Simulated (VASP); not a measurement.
The system is Si3N4.

```
CELL_PARAMETERS angstrom
7.75224 0.00000 0.00000
-3.87612 6.71364 0.00000
0.00000 0.00000 5.61885
ATOMIC_POSITIONS crystal
Si 0.08184 0.56959 0.19640
Si 0.48775 0.91816 0.19640
Si 0.91377 0.16719 0.98848
Si 0.56959 0.08184 0.69640
Si 0.08623 0.25342 0.48848
Si 0.16719 0.91377 0.48848
Si 0.43041 0.51224 0.19640
Si 0.74658 0.83281 0.48848
Si 0.91816 0.48775 0.69640
Si 0.51224 0.43041 0.69640
Si 0.83281 0.74658 0.98848
Si 0.25342 0.08623 0.98848
N 0.34445 0.39000 0.46907
N 0.04555 0.65555 0.46907
N 0.39000 0.34445 0.96907
N 0.61000 0.95445 0.46907
N 0.00000 0.00000 0.98901
N 0.99638 0.31473 0.73485
N 0.00000 0.00000 0.48901
N 0.66667 0.33333 0.64075
N 0.68165 0.68527 0.23485
N 0.65555 0.04555 0.96907
N 0.95445 0.61000 0.96907
N 0.33333 0.66667 0.14075
N 0.00362 0.31835 0.23485
N 0.31835 0.00362 0.73485
N 0.68527 0.68165 0.73485
N 0.31473 0.99638 0.23485
```

Base run:

| Property | Result |
| --- | --- |
| Program | VASP 6.6.1 |
| Functional | PBE |
| Potentials or basis | VASP PAW PBE potentials, release 64 (Si, N) |
| Cutoff | 520 eV |
| k mesh | 4 × 4 × 5 |
| Occupations | fermi-dirac, width 0.02 eV |
| Spin | no spin polarisation |

Its results: band gap on the k mesh 4.72 eV, indirect (least direct gap 4.78 eV); pressure 5.4 GPa; largest force 0.130 eV/Å.

**Question.** The run is repeated on the same cell with these changes: functional from PBE to r2SCAN. What comes out?

**Answer.** Band gap on the k mesh 5.34 eV, indirect (least direct gap 5.40 eV); pressure -0.1 GPa; largest force 0.059 eV/Å.

r2SCAN gives the wider gap, since meta-GGAs in the generalised Kohn-Sham scheme recover part of the derivative discontinuity.

Caveats: the PAW data sets were made with another functional, which shifts forces and pressure a little (some runs).

A k mesh can miss the band edges.

Time and hardware: of two timed runs behind this (inputs of 28 atoms), the shorter took 17 min of wall time and the longer 63 min, on one MPI rank of AMD EPYC 7R43 (Zen 3). Launch command: `mpirun -np 1 vasp_std > vasp.out`. The hosts were shared with other jobs.
